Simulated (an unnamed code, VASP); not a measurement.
# One calculation of InSe2, two programs

```
CELL_PARAMETERS angstrom
3.83262 0.00000 0.00000
0.00000 3.83262 0.00000
0.00000 0.00000 9.33914
ATOMIC_POSITIONS crystal
In 0.00000 0.50000 0.70513
In 0.50000 0.00000 0.29487
Se 0.00000 0.50000 0.36700
Se 0.50000 0.00000 0.63300
Se 0.00000 0.00000 0.98458
Se 0.50000 0.50000 0.01542
```

Change from the starting cell: mode 1 frozen in at -0.144 Å and mode 2 at +0.000 Å (largest displacements).

Alike in both runs: task single point; functional PBEsol; k mesh 10 × 10 × 4; occupations gaussian, width 0.15 eV; no spin polarisation.

```csv
,VASP,unnamed code
version,VASP 6.6.1,unnamed code
potentials or method,"VASP PAW PBE potentials, release 64 (In_d, Se)","scalar-relativistic, plane waves, PAW"
plane-wave cutoff (eV),500,420
valence electrons in the cell,50,90
```

VASP gave:

* gap on the k mesh at the Fermi level (eV): none
* pressure (GPa): 0.0
* traceless stress, the component that is largest in VASP (GPa): -1.05
* rms of the force components (eV/Å): 0.029

Task: Estimate the unnamed code's values.

Result: gap on the k mesh at the Fermi level (eV): none; pressure (GPa): -0.1; traceless stress, the component that is largest in VASP (GPa): -1.07; rms of the force components (eV/Å): 0.029.

VASP's potentials were made for PBE, not for PBEsol, and the unnamed code warns of the same on its side. Atom by atom the forces differ by 0.001 eV/Å (rms over components). A gap of «none» marks a metal or a gap that the smearing closes. VASP's potentials hold 50 valence electrons a cell and the unnamed code's 90, so a difference there can come from the potentials and not from the codes.

How long it took:

- unnamed code: 15 s of wall time on 4 threads of an Arm Neoverse V2, started by `dft run input.yaml --threads 4 --pin off --max-ram 8192MiB --backend cpu --events-out ev --progress --plain --runs-dir out`.

Each run was timed once on a host shared with other jobs, which can slow it. A time includes anything else that the run computed. The unnamed code was a development build.
